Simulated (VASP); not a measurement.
# SiO2 (P4_2/mnm) in VASP: further runs, part 2 of 2

VASP 6.6.1. Earlier steps stand in the parts before.

## 4. Electric field gradients, r2SCAN

Contents of POSCAR:

```
SiO2
1.0
    4.1667000000      0.0000000000      0.0000000000
    0.0000000000      4.1667000000      0.0000000000
    0.0000000000      0.0000000000      2.6645000000
Si O
2 4
Direct
    0.0000000000      0.0000000000      0.0000000000
    0.5000000000      0.5000000000      0.5000000000
    0.3052552527      0.3052552527      0.0000000000
    0.1947447473      0.8052552527      0.5000000000
    0.6947447473      0.6947447473      0.0000000000
    0.8052552527      0.1947447473      0.5000000000
```

Contents of INCAR.step1:

```
ALGO = Normal ; EDIFF = 1E-5
ENCUT = 580 ; GGA = PE
GGA_COMPAT = F ; ISMEAR = -1
LASPH = T ; LCHARG = F
LREAL = F ; LWAVE = T
NBANDS = 25 ; NELM = 120
PREC = Accurate ; SIGMA = 0.02
```

Contents of INCAR.step2:

```
ALGO = Normal ; EDIFF = 1E-8
ENCUT = 580 ; GGA_COMPAT = F
ISIF = 2 ; ISMEAR = -1
ISTART = 1 ; LASPH = T
LCHARG = F ; LEFG = T
LMIXTAU = T ; LREAL = F
LWAVE = F ; METAGGA = R2SCAN
NBANDS = 25 ; NELM = 120
PREC = Accurate ; SIGMA = 0.02
```

Contents of KPOINTS:

```
k-points
0
Gamma
  7 7 11
```

Potentials or basis: VASP PAW PBE potentials, release 64 (Si, O).

Run with:

```console
$ cat potpaw_PBE.64/Si/POTCAR potpaw_PBE.64/O/POTCAR > POTCAR
$ cp INCAR.step1 INCAR
$ mpirun -np 1 vasp_std > vasp.out
$ cp INCAR.step2 INCAR
$ mpirun -np 1 vasp_std > vasp.out
```

OUTCAR:

```text
EDIFF = 1E-8
   ENCUT = 580
   ISIF = 2
   ISMEAR = -1
   ISTART = 1
   LASPH = T
   LREAL = F
   METAGGA = R2SCAN
   NELM = 120
   PREC = Accurate

 ion  position               nearest neighbor table
   1  0.000  0.000  0.000-   4 1.76   6 1.76   4 1.76   6 1.76   5 1.80   3 1.80
   2  0.500  0.500  0.500-   3 1.76   5 1.76   3 1.76   5 1.76   4 1.80   6 1.80
   3  0.305  0.305  0.000-   2 1.76   2 1.76   1 1.80
   4  0.195  0.805  0.500-   1 1.76   1 1.76   2 1.80
   5  0.695  0.695  0.000-   2 1.76   2 1.76   1 1.80
   6  0.805  0.195  0.500-   1 1.76   1 1.76   2 1.80

  LATTYP: Found a simple tetragonal cell.
 ALAT       =     4.1667000000
 C/A-ratio  =     0.6394748842

  Lattice vectors:

 A1 = (   4.1667000000,   0.0000000000,   0.0000000000)
 A2 = (   0.0000000000,   4.1667000000,   0.0000000000)
 A3 = (   0.0000000000,   0.0000000000,   2.6645000000)

Analysis of symmetry for initial positions (statically):
=====================================================================
 Subroutine PRICEL returns:
 Original cell was already a primitive cell.

 Routine SETGRP: Setting up the symmetry group for a
 simple tetragonal supercell.

 Subroutine GETGRP returns: Found 16 space group operations
 (whereof  8 operations were pure point group operations)
 out of a pool of 16 trial point group operations.

The static configuration has the point symmetry D_2h.
 The point group associated with its full space group is D_4h.

Analysis of symmetry for dynamics (positions and initial velocities):
=====================================================================
 Subroutine PRICEL returns:
 Original cell was already a primitive cell.

 Routine SETGRP: Setting up the symmetry group for a
 simple tetragonal supercell.

 Subroutine GETGRP returns: Found 16 space group operations
 (whereof  8 operations were pure point group operations)
 out of a pool of 16 trial point group operations.

The dynamic configuration has the point symmetry D_2h.
 The point group associated with its full space group is D_4h.

 Subroutine INISYM returns: Found 16 space group operations
 (whereof  8 operations are pure point group operations),
 and found     1 'primitive' translations

----------------------------------------------------------------------------------------

                                     Primitive cell

  volume of cell :      46.2594

  direct lattice vectors                    reciprocal lattice vectors
     4.166700000  0.000000000  0.000000000     0.239998080  0.000000000  0.000000000
     0.000000000  4.166700000  0.000000000     0.000000000  0.239998080  0.000000000
     0.000000000  0.000000000  2.664500000     0.000000000  0.000000000  0.375304935

  length of vectors
     4.166700000  4.166700000  2.664500000     0.239998080  0.239998080  0.375304935

  position of ions in fractional coordinates (direct lattice)
     0.000000000  0.000000000  0.000000000
     0.500000000  0.500000000  0.500000000
     0.305255253  0.305255253  0.000000000
     0.194744747  0.805255253  0.500000000
     0.694744747  0.694744747  0.000000000
[... 107 lines left out ...]
   METAGGA = R2SCAN    functional components
   LHFCALC =     F    Hartree Fock is set to
   AEXX    =    0.0000 exact exchange contribution
   IVDW    =     0    specifies the selected vdW correction
   LEPSILON=     F    determine dielectric tensor
   LRPA    =     F    only Hartree local field effects (RPA)
 non-spin polarized calculation
  energy-cutoff  :      580.00
  volume of cell :       46.26
 maximum number of plane-waves:      1486
 NGX is ok and might be reduce to    36

 number of electron      31.9999999 magnetization

 Free energy of the ion-electron system (eV)
  ---------------------------------------------------
  ext. energy  EPLUGINS =         0.00000000
  ---------------------------------------------------
  free energy    TOTEN  =       -58.79216463 eV

  energy without entropy =      -58.79216463  energy(sigma->0) =      -58.79216463

 E-fermi :   8.4309     XC(G=0): -12.9266

 val. band max:        7.9473137735   @ k =   0.0000   0.0000   0.0000
 cond. band min:      14.6089312965   @ k =   0.0000   0.0000   0.0000
 fundamental gap:      6.6616175230
 Fermi energy:         8.4309495842

 k-point     1 :       0.0000    0.0000    0.0000
  band No.  band energies     occupation
      1     -15.6949      2.00000
      2     -12.0696      2.00000
      3     -12.0696      2.00000
      4     -11.7499      2.00000
      5      -3.2100      2.00000
      6       1.3658      2.00000
[... 661 lines left out ...]
     24      21.8119      0.00000
     25      23.3361      0.00000

 [... further k-points ...]

------------------------ aborting loop because EDIFF is reached ----------------------------------------

  FORCE on cell =-STRESS in cart. coord.  units (eV):
  Direction    XX          YY          ZZ          XY          YZ          ZX
  --------------------------------------------------------------------------------------
  -------------------------------------------------------------------------------------
  Total        0.8059414      0.8059414      1.0609664      0.0000000      0.0000000      0.0000000
  in kB       27.9134705     27.9134705     36.7461664      0.0000000      0.0000000      0.0000000
  external PRESSURE =      30.8577025 kB  Pullay stress =       0.0000000 kB

 VOLUME and BASIS-vectors are now :
 -----------------------------------------------------------------------------
  energy-cutoff  :      580.00
  volume of cell :       46.26
      direct lattice vectors                 reciprocal lattice vectors
     4.166700000  0.000000000  0.000000000     0.239998080  0.000000000  0.000000000
     0.000000000  4.166700000  0.000000000     0.000000000  0.239998080  0.000000000
     0.000000000  0.000000000  2.664500000     0.000000000  0.000000000  0.375304935

 POSITION                                       TOTAL-FORCE (eV/Angst)
 -----------------------------------------------------------------------------------
      0.00000      0.00000      0.00000        -0.000000      0.000000      0.000000
      2.08335      2.08335      1.33225        -0.000000      0.000000      0.000000
      1.27191      1.27191      0.00000         0.041421      0.041421     -0.000000
      0.81144      3.35526      1.33225        -0.041421      0.041421     -0.000000
      2.89479      2.89479      0.00000        -0.041421     -0.041421      0.000000
      3.35526      0.81144      1.33225         0.041421     -0.041421      0.000000
 -----------------------------------------------------------------------------------
    total drift:                                0.000000     -0.000000     -0.000000

  FREE ENERGIE OF THE ION-ELECTRON SYSTEM (eV)
  ---------------------------------------------------
  free  energy   TOTEN  =       -58.7921646296 eV

  energy  without entropy=      -58.7921646296  energy(sigma->0) =      -58.79216463

 Electric field gradients (V/A^2)
---------------------------------------------------------------------
 ion       V_xx      V_yy      V_zz      V_xy      V_xz      V_yz
---------------------------------------------------------------------
   1       7.834     7.834   -15.669    10.328     0.000    -0.000
   2       7.834     7.834   -15.669   -10.328     0.000    -0.000
   3     -23.410   -23.410    46.819    87.056     0.000     0.000
   4     -23.410   -23.410    46.819   -87.056    -0.000    -0.000
   5     -23.410   -23.410    46.819    87.056    -0.000     0.000
   6     -23.410   -23.410    46.819   -87.056     0.000     0.000
---------------------------------------------------------------------

 Electric field gradients after diagonalization (V/A^2)
 (convention: |V_zz| > |V_xx| > |V_yy|)
----------------------------------------------------------------------
 ion       V_xx      V_yy      V_zz     asymmetry (V_yy - V_xx)/ V_zz
----------------------------------------------------------------------
   1     -15.669    -2.494    18.163       0.725
   2     -15.669    -2.494    18.163       0.725
   3      63.647    46.819  -110.466       0.152
   4      63.647    46.819  -110.466       0.152
   5      63.647    46.819  -110.466       0.152
   6      63.647    46.819  -110.466       0.152
----------------------------------------------------------------------

           NMR quadrupolar parameters

 Cq : quadrupolar parameter    Cq=e*Q*V_zz/h
 eta: asymmetry parameters     (V_yy - V_xx)/ V_zz
 Q  : nuclear electric quadrupole moment in mb (millibarn)
----------------------------------------------------------------------
 ion       Cq(MHz)       eta       Q (mb)
----------------------------------------------------------------------
   1       0.044       0.725       1.000
   2       0.044       0.725       1.000
   3      -0.267       0.152       1.000
   4      -0.267       0.152       1.000
   5      -0.267       0.152       1.000
   6      -0.267       0.152       1.000
----------------------------------------------------------------------
```

Run time: 8.6 min. Hardware: 1 thread of Intel Xeon 8481C, shared host; peak memory 0.21 GiB.

What came out:

```
Free energy                             : -58.7922 eV
Pressure                                : 3.1 GPa
Largest force                           : 0.059 eV/Å
Band gap on the k mesh                  : 6.66 eV
Largest electric field gradient by atom : Si +18.2; O -110.5 V/Å²
```

Forces on the atoms (eV/Å):
```
Si   0.000  0.000  0.000
Si   0.000  0.000  0.000
O    0.041  0.041  0.000
O   -0.041  0.041  0.000
O   -0.041 -0.041  0.000
O    0.041 -0.041  0.000
```

Levels at points of the mesh, in eV from the valence-band top:
```csv
k point,band 13,band 14,band 15,band 16,band 17,band 18,band 19,band 20
"(0.00, 0.00, 0.00)",-2.50,-0.90,-0.90,0.00,6.66,7.66,9.50,9.50
```

Electric field gradients, principal values (V/Å²):
```tsv
atom	least	middle	greatest (by size)
1 Si	-2.494	-15.669	18.163
2 Si	-2.494	-15.669	18.163
3 O	46.819	63.647	-110.466
4 O	46.819	63.647	-110.466
5 O	46.819	63.647	-110.466
6 O	46.819	63.647	-110.466
```

Caveat: the cell stands under pressure; without QUAD_EFG the Cq values of the log hold for a quadrupole moment of 1 mb, not for the nuclei; the PAW data sets were made with another functional, which shifts forces and pressure a little. A k mesh can miss the band edges.

## 5. Overview

```tsv
level	potentials or basis	cutoff (eV)	gap on the mesh (eV)	pressure (GPa)	largest force (eV/Å)
LDA	VASP PAW LDA potentials, release 64 (Si, O)	520	5.69	-1.3	0.08
PBEsol	VASP PAW PBE potentials, release 64 (Si, O)	520	5.66	6.4	0.01
r2SCAN	VASP PAW PBE potentials, release 64 (Si, O)	580	6.66	3.1	0.06
```

Alike in all rows: task electric field gradients; no spin polarisation; cell as given; k mesh 7 × 7 × 11; smearing fermi-dirac 0.02 eV.

Caveats: the cell stands under pressure (at least some runs); the PAW data sets were made with another functional, which shifts forces and pressure a little (at least some runs).

Total energies depend on the potentials used, so only differences within one code and one set of settings carry meaning.
